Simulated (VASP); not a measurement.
Input of a VASP 6.6.1 run:

Contents of INCAR:

```
PREC     = Accurate       # precision mode
ENCUT    = 520            # plane-wave cutoff, eV
EDIFF    = 1E-7           # SCF threshold, eV
ISMEAR   = 0              # smearing method
SIGMA    = 0.03           # smearing width, eV
LREAL    = False          # projectors in reciprocal space
LASPH    = True           # aspherical terms in the spheres
NELM     = 60             # most SCF steps
ALGO     = Normal         # electronic algorithm
ISIF     = 2              # what is computed and relaxed
LWAVE    = False          # write WAVECAR
LCHARG   = False          # write CHGCAR
GGA      = PE             # functional
NBANDS   = 44             # bands
```

File KPOINTS:

```
Automatic mesh
0
Gamma
  9 9 2
```

The input POSCAR:

```
Ge2Sb2Te5
1.0
    4.0650000000      0.0000000000      0.0000000000
   -2.0325000000      3.5203932664      0.0000000000
    0.0000000000      0.0000000000     18.3880000000
Ge Sb Te
2 2 5
Direct
    0.0000000000      0.0000000000      0.3314713560
    0.0000000000      0.0000000000      0.6685286440
    0.3333333333      0.6666666667      0.1121550832
    0.6666666667      0.3333333333      0.8878449168
    0.0000000000      0.0000000000      0.0000000000
    0.3333333333      0.6666666667      0.7913602895
    0.6666666667      0.3333333333      0.2086397105
    0.3333333333      0.6666666667      0.4097504733
    0.6666666667      0.3333333333      0.5902495267
```

Potentials or basis: VASP PAW PBE potentials, release 64 (Ge_d, Sb, Te).

Run with:

```console
$ cat potpaw_PBE.64/Ge_d/POTCAR potpaw_PBE.64/Sb/POTCAR potpaw_PBE.64/Te/POTCAR > POTCAR
$ mpirun -np 1 vasp_std > vasp.out
```

Task: Predict the band gap on the k mesh.

Result: Zero (bands 34 and 35 overlap by 0.27 eV).

Task: Estimate the largest force.

Result: 0.444 eV/Å.

Stress tensor (GPa, compression positive):
```
5.16 0.00 0.00
0.00 5.16 0.00
0.00 0.00 2.92
```

Caveat: the cell stands under pressure; spin-orbit coupling is left out, which moves the levels of the heavy elements; this functional lacks dispersion, which binds layers or chains, so the pressure and a relaxed spacing across them are unreliable.

Timing: the PBE single point behind this (9 atoms in its input) took 4.8 min (wall time) on one MPI rank of AMD EPYC 9R45 (Zen 5). The host was shared with other jobs.
